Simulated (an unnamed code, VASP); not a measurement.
**AgCl: VASP beside the unnamed code**

```
Ag Cl
1.0
     0.00000    2.77315    2.77315
     2.77315    0.00000    2.77315
     2.77315    2.77315    0.00000
Ag Cl
1 1
Direct
  0.50000 0.50000 0.50000
  0.00000 0.00000 0.00000
```

Alike in both runs: task single point; functional PBE; k mesh 8 × 8 × 8; occupations fermi-dirac, width 0.02 eV; no spin polarisation.

|  | VASP | unnamed code |
| --- | --- | --- |
| version | VASP 6.6.1 | unnamed code |
| potentials or method | VASP PAW PBE potentials, release 64 (Ag, Cl), cutoff 520 eV | all-electron LAPW, scalar-relativistic |

```csv
,VASP,unnamed code,unnamed code less VASP
gap on the k mesh at the Fermi level (eV),0.91,0.91,+0.004
pressure (GPa),1.5,1.6,+0.14
```

The unnamed code ran all-electron here, and VASP with PAW potentials.
